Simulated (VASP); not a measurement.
Set up this calculation in VASP 6.6.1, as the native input.

* Task: single point
* Functional: PBE
* Potentials or basis: VASP PAW PBE potentials, release 64 (Hf_pv, N, O)
* Cutoff: 600 eV
* k mesh: 3 × 3 × 4
* Occupations: gaussian, width 0.2 eV
* Spin: no spin polarisation
* Dipole correction: no
* Further INCAR settings: ALGO = Normal; EDIFF = 1e-06; NBANDS = 37

The structure of Hf4N2O lies in POSCAR:

```
Hf4N2O
1.0
    5.8014574728      0.0000000000      0.0000000000
    0.0000000000      5.8014574728      0.0000000000
    0.0000000000      0.0000000000      2.9252259724
Hf N O
4 2 1
Direct
    0.7441331457      0.7441331457      0.0000000000
    0.2558668543      0.7441331457      0.0000000000
    0.7441331457      0.2558668543      0.0000000000
    0.2558668543      0.2558668543      0.0000000000
    0.5000000000      0.0000000000      0.5000000000
    0.0000000000      0.5000000000      0.5000000000
    0.0000000000      0.0000000000      0.0000000000
```

The cell was generated, and may not be a known phase.

One way to write it, as run:

INCAR

```
PREC = Accurate ; ENCUT = 600
EDIFF = 1E-6 ; ISMEAR = 0
SIGMA = 0.2 ; LREAL = F
LASPH = T ; NELM = 120
ALGO = Normal ; ISIF = 2
LWAVE = F ; LCHARG = T
GGA = PE ; LELF = T
LVHAR = T ; NBANDS = 37
GGA_COMPAT = F
```

KPOINTS

```
regular mesh
0
Gamma
  3 3 4
```

Potentials or basis: VASP PAW PBE potentials, release 64 (Hf_pv, N, O).

Command:

```bash
$ cat potpaw_PBE.64/Hf_pv/POTCAR potpaw_PBE.64/N/POTCAR potpaw_PBE.64/O/POTCAR > POTCAR
$ mpirun -np 1 vasp_std > vasp.out
```

Results of the run:

- Pressure: -2.1 GPa
- Largest force: 0.086 eV/Å
- Band gap on the k mesh: zero (bands 28 and 29 overlap by 1.50 eV)

Caveat: the k points lie up to 0.54 Å⁻¹ apart, too coarse for converged energies and pressures of a metal; spin-orbit coupling is left out, which moves the levels of the heavy elements.

Run time: 40 s on 1 thread of Intel Xeon 8481C, with other jobs on the host, peak memory 0.24 GiB.
